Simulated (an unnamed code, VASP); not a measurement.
# GaN in VASP and in the unnamed code

INCAR

```
SYSTEM = GaN
ALGO     = Normal         ! electronic algorithm
EDIFF    = 1E-6           ! SCF threshold, eV
ENCUT    = 1330           ! plane-wave cutoff, eV
GGA      = CA             ! functional
GGA_COMPAT= .FALSE.      
ISIF     = 2              ! what is computed and relaxed
ISMEAR   = 0              ! smearing method
LASPH    = .TRUE.         ! aspherical terms in the spheres
LCHARG   = .FALSE.        ! write CHGCAR
LREAL    = .FALSE.        ! projectors in reciprocal space
LWAVE    = .FALSE.        ! write WAVECAR
NBANDS   = 16             ! bands
NELM     = 120            ! most SCF steps
PREC     = Accurate       ! precision mode
SIGMA    = 0.03           ! smearing width, eV
```

KPOINTS

```
k-points
0
G
  12 12 12
  0 0 0
```

Contents of POSCAR:

```
GaN
1.0
    0.0000000000      2.0521624233      2.0521624233
    2.0521624233      0.0000000000      2.0521624233
    2.0521624233      2.0521624233      0.0000000000
Ga N
1 1
Direct
    0.0000000000      0.0000000000      0.0000000000
    0.5000000000      0.5000000000      0.5000000000
```

Input for the unnamed code:

```yaml
crystal:
  lattice:
    - [0.0, 2.0521624233, 2.0521624233]
    - [2.0521624233, 0.0, 2.0521624233]
    - [2.0521624233, 2.0521624233, 0.0]
  atoms:
    - { symbol: Ga, position: [0.0, 0.0, 0.0] }
    - { symbol: "N", position: [0.5, 0.5, 0.5] }
scf:
  occupations: { method: gaussian, width: 0.03 }
output:
  forces: true
  stress: true
  eigenvalues: true
  write_density: true
  write_potential: true
  elf: true
  volumetric_format: npy
hamiltonian:
  xc: lda
basis:
  ecutwfc: 520
kpoints:
  mp_grid: { grid: [12, 12, 12] }
```

Alike in both runs: task single point; functional LDA; k mesh 12 × 12 × 12; occupations gaussian, width 0.03 eV; no spin polarisation.

|  | VASP | unnamed code |
| --- | --- | --- |
| version | VASP 6.6.1 | unnamed code |
| potentials or method | VASP PAW LDA potentials, release 64 (Ga_d, N_h) | scalar-relativistic, plane waves, PAW |
| plane-wave cutoff (eV) | 1330 | 520 |
| valence electrons in the cell | 18 | 18 |

|  | VASP | unnamed code | unnamed code less VASP |
| --- | --- | --- | --- |
| gap on the k mesh at the Fermi level (eV) | 0.99 | 0.97 | -0.021 |
| least direct gap on the mesh (eV) | 4.01 | 3.98 | -0.032 |
| pressure (GPa) | 17.4 | 15.7 | -1.71 |

LDA's correlation is that of Perdew and Zunger in VASP and of Perdew and Wang (1992) in the unnamed code.

Run times:

|  | VASP | unnamed code |
| --- | --- | --- |
| wall time | not given | 3.5 s |
| run on | 1 core | 1 thread |
| processor | Intel Xeon Platinum 8259CL (Skylake/Cascade Lake) | Intel Xeon Platinum 8259CL (Skylake/Cascade Lake) |
| launch command | `mpirun -np 1 vasp_std > vasp.out` | `dft run input.yaml --threads 1 --pin off --max-ram 4096MiB --backend cpu --events-out ev --progress --plain --runs-dir out` |

Each time is that of a single run on a shared host, so it is rough. A run may also have computed things that aren't shown. The unnamed code was a development build. These times show the scale of the cost.
